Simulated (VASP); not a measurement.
# Nb2O7 (Fd-3m) in VASP: electric field gradients with PBEsol

Aim: the electric field gradients of Nb2O7 with PBEsol.

All numbers are computed with VASP 6.6.1; they aren't measurements. Logs are shortened: lines on timing, memory, paths and dates and some standing lists are left out, and cuts for length are marked.

## (1) The cell of the first run

It takes space group Fd-3m (No. 227, cubic). Conventional cell: a = 10.569 Å, b = 10.569 Å, c = 10.569 Å, α = 90.00°, β = 90.00°, γ = 90.00°. Nb (site symmetry -3m) has 6 O at 1.97 Å within 2.6 Å. Within 2.6 Å of O (site symmetry 2mm) lie 2 Nb at 1.97 Å. Within 4.4 Å of O (site symmetry -43m) lie 18 O at 3.33 to 3.80 Å and 12 Nb at 4.38 Å.

## (2) Electric field gradients, PBEsol

Contents of INCAR:

```
PREC = Accurate ; ENCUT = 520
EDIFF = 1E-8 ; ISMEAR = -1
SIGMA = 0.05 ; LREAL = Auto
LASPH = T ; NELM = 80
ALGO = Normal ; ISIF = 2
LWAVE = F ; LCHARG = F
GGA = PS ; LEFG = T
NBANDS = 83
```

Contents of KPOINTS:

```
Automatic mesh
0
Gamma
  6 6 6
```

Contents of POSCAR:

```
Nb2O7
1.0
    0.0000000000      5.2845000000      5.2845000000
    5.2845000000      0.0000000000      5.2845000000
    5.2845000000      5.2845000000      0.0000000000
Nb O
4 14
Direct
    0.1250000000      0.1250000000      0.1250000000
    0.6250000000      0.1250000000      0.1250000000
    0.1250000000      0.1250000000      0.6250000000
    0.1250000000      0.6250000000      0.1250000000
    0.4347402895      0.0652597105      0.0652597105
    0.8152597105      0.1847402895      0.8152597105
    0.0652597105      0.4347402895      0.4347402895
    0.1847402895      0.8152597105      0.1847402895
    0.0652597105      0.4347402895      0.0652597105
    0.8152597105      0.8152597105      0.1847402895
    0.4347402895      0.0652597105      0.4347402895
    0.1847402895      0.1847402895      0.8152597105
    0.8152597105      0.1847402895      0.1847402895
    0.0652597105      0.0652597105      0.4347402895
    0.1847402895      0.8152597105      0.8152597105
    0.4347402895      0.4347402895      0.0652597105
    0.7500000000      0.7500000000      0.7500000000
    0.5000000000      0.5000000000      0.5000000000
```

Potentials or basis: VASP PAW PBE potentials, release 64 (Nb_sv, O).

On the command line:

```
$ cat potpaw_PBE.64/Nb_sv/POTCAR potpaw_PBE.64/O/POTCAR > POTCAR
$ mpirun -np 1 vasp_std > vasp.out
```

OUTCAR:

```text
PREC = Accurate
   ENCUT = 520
   EDIFF = 1E-8
   ISMEAR = -1
   LREAL = Auto
   LASPH = T
   NELM = 80
   ISIF = 2
   GGA = PS

 ion  position               nearest neighbor table
   1  0.125  0.125  0.125-   5 1.97   8 1.97   9 1.97  12 1.97  13 1.97  14 1.97
   2  0.625  0.125  0.125-   5 1.97  13 1.97  10 1.97  11 1.97   6 1.97  16 1.97
   3  0.125  0.125  0.625-  12 1.97  14 1.97  11 1.97   6 1.97   7 1.97  15 1.97
   4  0.125  0.625  0.125-   8 1.97   9 1.97   7 1.97  10 1.97  15 1.97  16 1.97
   5  0.435  0.065  0.065-   2 1.97   1 1.97
   6  0.815  0.185  0.815-   2 1.97   3 1.97
   7  0.065  0.435  0.435-   3 1.97   4 1.97
   8  0.185  0.815  0.185-   4 1.97   1 1.97
   9  0.065  0.435  0.065-   4 1.97   1 1.97
  10  0.815  0.815  0.185-   2 1.97   4 1.97
  11  0.435  0.065  0.435-   2 1.97   3 1.97
  12  0.185  0.185  0.815-   3 1.97   1 1.97
  13  0.815  0.185  0.185-   2 1.97   1 1.97
  14  0.065  0.065  0.435-   3 1.97   1 1.97
  15  0.185  0.815  0.815-   3 1.97   4 1.97
  16  0.435  0.435  0.065-   2 1.97   4 1.97
  17  0.750  0.750  0.750-
  18  0.500  0.500  0.500-

  LATTYP: Found a face centered cubic cell.
 ALAT       =    10.5690000000

  Lattice vectors:

 A1 = (   0.0000000000,   5.2845000000,   5.2845000000)
 A2 = (   5.2845000000,   0.0000000000,   5.2845000000)
 A3 = (   5.2845000000,   5.2845000000,   0.0000000000)

Analysis of symmetry for initial positions (statically):
=====================================================================
 Subroutine PRICEL returns:
 Original cell was already a primitive cell.

 Routine SETGRP: Setting up the symmetry group for a
 face centered cubic supercell.

 Subroutine GETGRP returns: Found 48 space group operations
 (whereof 24 operations were pure point group operations)
 out of a pool of 48 trial point group operations.

The static configuration has the point symmetry T_d .
 The point group associated with its full space group is O_h .

Analysis of symmetry for dynamics (positions and initial velocities):
=====================================================================
 Subroutine PRICEL returns:
 Original cell was already a primitive cell.

[... 1515 lines left out ...]

  FORCE on cell =-STRESS in cart. coord.  units (eV):
  Direction    XX          YY          ZZ          XY          YZ          ZX
  --------------------------------------------------------------------------------------
  -------------------------------------------------------------------------------------
  Total       -3.6993827     -3.6993827     -3.6993827      0.0000000     -0.0000000      0.0000000
  in kB      -20.0815922    -20.0815922    -20.0815922      0.0000000     -0.0000000      0.0000000
  external PRESSURE =     -20.0815922 kB  Pullay stress =       0.0000000 kB

 VOLUME and BASIS-vectors are now :
 -----------------------------------------------------------------------------
  energy-cutoff  :      520.00
  volume of cell :      295.15
      direct lattice vectors                 reciprocal lattice vectors
     0.000000000  5.284500000  5.284500000    -0.094616331  0.094616331  0.094616331
     5.284500000  0.000000000  5.284500000     0.094616331 -0.094616331  0.094616331
     5.284500000  5.284500000  0.000000000     0.094616331  0.094616331 -0.094616331

 POSITION                                       TOTAL-FORCE (eV/Angst)
 -----------------------------------------------------------------------------------
      1.32113      1.32113      1.32113         0.000000      0.000000      0.000000
      1.32113      3.96338      3.96338         0.000000      0.000000      0.000000
      3.96338      3.96338      1.32113         0.000000      0.000000      0.000000
      3.96338      1.32113      3.96338         0.000000      0.000000      0.000000
      0.68973      2.64225      2.64225         0.225323      0.000000      0.000000
      5.28450      8.61648      5.28450         0.000000      0.225323      0.000000
[... 10 lines left out ...]
      7.92675      7.92675      7.92675         0.000000      0.000000      0.000000
      5.28450      5.28450      5.28450         0.000000      0.000000      0.000000
 -----------------------------------------------------------------------------------
    total drift:                               -0.000000     -0.000000      0.000000

  FREE ENERGIE OF THE ION-ELECTRON SYSTEM (eV)
  ---------------------------------------------------
  free  energy   TOTEN  =      -139.0654272654 eV

  energy  without entropy=     -138.5930072459  energy(sigma->0) =     -138.82921726

 Electric field gradients (V/A^2)
---------------------------------------------------------------------
 ion       V_xx      V_yy      V_zz      V_xy      V_xz      V_yz
---------------------------------------------------------------------
   1       0.000    -0.000    -0.000   -14.931   -14.931   -14.931
   2       0.000    -0.000    -0.000    14.931    14.931   -14.932
   3      -0.000    -0.000     0.000   -14.932    14.931    14.931
   4      -0.000     0.000    -0.000    14.931   -14.932    14.931
   5      15.391    -7.695    -7.695     0.001     0.001   -27.026
   6      -7.696    15.391    -7.696     0.001    27.028     0.001
[... 10 lines left out ...]
  17       0.000     0.000    -0.000     0.002     0.002     0.002
  18       0.000     0.000    -0.000     0.002     0.002     0.002
---------------------------------------------------------------------

 Electric field gradients after diagonalization (V/A^2)
 (convention: |V_zz| > |V_xx| > |V_yy|)
----------------------------------------------------------------------
 ion       V_xx      V_yy      V_zz     asymmetry (V_yy - V_xx)/ V_zz
----------------------------------------------------------------------
   1      14.931    14.931   -29.863       0.000
   2      14.932    14.931   -29.863       0.000
   3      14.932    14.931   -29.863       0.000
   4      14.932    14.931   -29.863       0.000
   5      19.331    15.391   -34.722       0.113
   6      19.333    15.391   -34.724       0.114
[... 10 lines left out ...]
  17      -0.002    -0.002     0.004       0.000
  18      -0.002    -0.002     0.004       0.000
----------------------------------------------------------------------

           NMR quadrupolar parameters

 Cq : quadrupolar parameter    Cq=e*Q*V_zz/h
 eta: asymmetry parameters     (V_yy - V_xx)/ V_zz
 Q  : nuclear electric quadrupole moment in mb (millibarn)
----------------------------------------------------------------------
 ion       Cq(MHz)       eta       Q (mb)
----------------------------------------------------------------------
   1      -0.072       0.000       1.000
   2      -0.072       0.000       1.000
   3      -0.072       0.000       1.000
   4      -0.072       0.000       1.000
   5      -0.084       0.113       1.000
   6      -0.084       0.114       1.000
[... 10 lines left out ...]
  17       0.000       0.000       1.000
  18       0.000       0.000       1.000
----------------------------------------------------------------------
```

OSZICAR:

```text
N       E                     dE             d eps       ncg     rms          rms(c)
DAV:   1     0.145409495366E+04    0.14541E+04   -0.74213E+04  2672   0.158E+03
DAV:   2    -0.210285645458E+02   -0.14751E+04   -0.14400E+04  3534   0.556E+02
DAV:   3    -0.162429745450E+03   -0.14140E+03   -0.13948E+03  3808   0.162E+02
[... 24 lines left out ...]
DAV:  28    -0.139065433119E+03   -0.11727E-05   -0.57668E-05  2984   0.441E-03    0.630E-02
DAV:  29    -0.139065427696E+03    0.54226E-05   -0.33166E-05  2792   0.434E-03    0.269E-02
DAV:  30    -0.139065427707E+03   -0.11156E-07   -0.69588E-07  2496   0.190E-03    0.159E-02
DAV:  31    -0.139065427358E+03    0.34931E-06   -0.15382E-06  1960   0.749E-04    0.354E-03
DAV:  32    -0.139065427262E+03    0.95793E-07   -0.66361E-08  1824   0.602E-04    0.185E-04
DAV:  33    -0.139065427265E+03   -0.30923E-08   -0.19505E-09  1568   0.225E-04
   1 F= -.13906543E+03 E0= -.13882922E+03  d E =-.472420E+00
```

It took 32 min on 1 thread of AMD EPYC 7R43 (Zen 3), shared host; peak memory 0.5 GiB.

Results:

* Free energy: -139.0654 eV
* Pressure: -2.0 GPa
* Largest force: 0.225 eV/Å
* Band gap on the k mesh: zero (bands 68 and 69 overlap by 0.14 eV)
* Largest electric field gradient by atom: Nb -29.9; O -34.7, +0.0 (each value once) V/Å²

Forces on the atoms (eV/Å):
```
Nb   0.000  0.000  0.000
Nb   0.000  0.000  0.000
Nb   0.000  0.000  0.000
Nb   0.000  0.000  0.000
O    0.225  0.000  0.000
O    0.000  0.225  0.000
O   -0.225  0.000  0.000
O    0.000 -0.225  0.000
O    0.000  0.225  0.000
O    0.000  0.000  0.225
O    0.000 -0.225  0.000
O    0.000  0.000 -0.225
O   -0.225  0.000  0.000
O    0.000  0.000  0.225
O    0.225  0.000  0.000
O    0.000  0.000 -0.225
O    0.000  0.000  0.000
O    0.000  0.000  0.000
```

Electric field gradients, principal values (V/Å²):
| atom | least | middle | greatest (by size) |
| --- | --- | --- | --- |
| 1 Nb | 14.931 | 14.931 | -29.863 |
| 2 Nb | 14.931 | 14.932 | -29.863 |
| 3 Nb | 14.931 | 14.932 | -29.863 |
| 4 Nb | 14.931 | 14.932 | -29.863 |
| 5 O | 15.391 | 19.331 | -34.722 |
| 6 O | 15.391 | 19.333 | -34.724 |
| 7 O | 15.391 | 19.333 | -34.724 |
| 8 O | 15.391 | 19.331 | -34.722 |
| 9 O | 15.391 | 19.331 | -34.722 |
| 10 O | 15.391 | 19.333 | -34.724 |
| 11 O | 15.391 | 19.333 | -34.724 |
| 12 O | 15.391 | 19.331 | -34.722 |
| 13 O | 15.391 | 19.331 | -34.722 |
| 14 O | 15.391 | 19.331 | -34.722 |
| 15 O | 15.391 | 19.333 | -34.724 |
| 16 O | 15.391 | 19.333 | -34.724 |
| 17 O | -0.002 | -0.002 | 0.004 |
| 18 O | -0.002 | -0.002 | 0.004 |

Caveat: without QUAD_EFG the Cq values of the log hold for a quadrupole moment of 1 mb, not for the nuclei; the PAW data sets were made with another functional, which shifts forces and pressure a little.
